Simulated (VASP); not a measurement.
Write the native input for VASP 6.6.1 that does the following.

| Quantity | Value |
| --- | --- |
| Task | single point |
| Functional | PBEsol |
| Potentials or basis | VASP PAW PBE potentials, release 64 (Co, W_sv) |
| Cutoff | 520 eV |
| k mesh | 12 × 12 × 12 |
| Occupations | gaussian, width 0.15 eV |
| Spin | no spin polarisation |
| Dipole correction | no |
| Further INCAR settings | ALGO = Fast; EDIFF = 1e-06; NBANDS = 34 |

The structure of CoW3 lies in POSCAR:

```
CoW3
1.0
    3.8582449849      0.0000000000      0.0000000000
    0.0000000000      3.8582449849      0.0000000000
    0.0000000000      0.0000000000      3.8582449849
Co W
1 3
Direct
    0.0000000000      0.0000000000     -0.1295926003
    0.0000000000      0.5000000000      0.5000000000
    0.5000000000      0.0000000000      0.5000000000
    0.5000000000      0.5000000000      0.0000000000
```

This cell differs from its parent crystal: all Co atoms moved -0.500 Å, as atom 1 along Cartesian [0 0 1].

One way to write it, as run:

INCAR

```
PREC = Accurate
ENCUT = 520
EDIFF = 1E-6
ISMEAR = 0
SIGMA = 0.15
LREAL = False
LASPH = True
NELM = 60
ALGO = Fast
ISIF = 2
LWAVE = False
LCHARG = False
GGA = PS
NBANDS = 34
```

KPOINTS

```
regular mesh
0
Gamma
  12 12 12
```

Potentials or basis: VASP PAW PBE potentials, release 64 (Co, W_sv).

Launch:

```console
$ cat potpaw_PBE.64/Co/POTCAR potpaw_PBE.64/W_sv/POTCAR > POTCAR
$ mpirun -np 1 vasp_std > vasp.out
```

It gave:

```yaml
Pressure: 12.2 GPa
Largest_force: 3.234 eV/Å
Band_gap_on_the_k_mesh: zero (an odd number of electrons rules out a gap without spin polarisation)
```

Caveat: the cell differs from its parent crystal (all Co atoms moved -0.500 Å, as atom 1 along Cartesian [0 0 1]); the stress differs along the axes, from 5 to 16 GPa; the PAW data sets were made with another functional, which shifts forces and pressure a little; spin-orbit coupling is left out, which moves the levels of the heavy elements; the run has no spin polarisation.

Run time: 6.7 min on 1 thread of Intel(R) Xeon(R) Platinum 8259CL CPU @ 2.50GHz (Skylake/Cascade Lake) (shared host), peak memory 0.4 GiB.
